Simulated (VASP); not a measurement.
BP, 2 atoms in the cell. The cell holds a slab with vacuum, 2 atoms: a = 3.202 Å, b = 3.202 Å, c = 21.800 Å, α = 90.00°, β = 90.00°, γ = 120.00°. 

| Property | Result |
| --- | --- |
| Program | VASP 6.6.1 |
| Task | single point |
| Functional | PBEsol |
| Potentials or basis | VASP PAW PBE potentials, release 64 (B, P) |
| Cutoff | 420 eV |
| k mesh | 12 × 12 × 1 |
| Occupations | gaussian, width 0.04 eV |
| Spin | no spin polarisation |
| Dipole correction | yes |
| Further INCAR settings | ALGO = Normal; EDIFF = 1e-06; NBANDS = 11; NELMDL = -8 |

Potentials or basis: VASP PAW PBE potentials, release 64 (B, P).

The run is started by

```bash
$ cat potpaw_PBE.64/B/POTCAR potpaw_PBE.64/P/POTCAR > POTCAR
$ mpirun -np 1 vasp_std > vasp.out
```

Hardware: 1 thread of AMD EPYC 7R13 Processor (Zen 3) (shared host).

Q: Estimate the wall time of this run.

A: Wall time 47 s on 1 thread of AMD EPYC 7R13 Processor (Zen 3), with other jobs on the host, peak memory 0.23 GiB. Counts: scf iterations 23, k points 19.
